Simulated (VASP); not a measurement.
Runs of VASP 6.6.1 on Rh. The structure is that of space group Fm-3m (No. 225), or close to it. The cells are those of the table. 

```csv
task,cell,k mesh,gap on the mesh (eV),pressure (GPa)
single point,"a = 2.626 Å, angles 60.0°, 1 atom",18 × 18 × 18,none,30.6
relaxation of cell and atoms,"relaxed from a = 2.710 Å, angles 60.0°, 1 atom",20 × 20 × 20,none,0.0
single point,"a = 2.763 Å, angles 60.0°, 1 atom",18 × 18 × 18,none,(a)
single point,"a = 2.710 Å, angles 60.0°, 1 atom",18 × 18 × 18,none,0.1
single point,"a = 2.737 Å, angles 60.0°, 1 atom",18 × 18 × 18,none,-6.8
```

Alike in all rows: level PBE; potentials or basis VASP PAW PBE potentials, release 64 (Rh_pv); no spin polarisation; cutoff (eV) 500; smearing gaussian 0.3 eV.

**Question.** Fill in the values left out.

**Answer.** (a) -12.6.

Caveats: so wide a smearing shifts energies and pressures; the cell stands under tension (at least some runs); the cell stands under pressure (at least some runs).

A k mesh can miss the band edges, and the runs leave out spin-orbit coupling on Rh.

A gap of «none» marks levels without a gap at the run's occupations.

Wall time of the runs: PBE single point (4 runs), 13 to 33 s each; PBE cell relaxation, 36 s. They ran on one MPI rank of AMD EPYC (Zen 3) or Intel Xeon 8481C. Launch command: `mpirun -np 1 vasp_std > vasp.out`. Each time covers all that its run computed. The hosts were shared with other jobs.
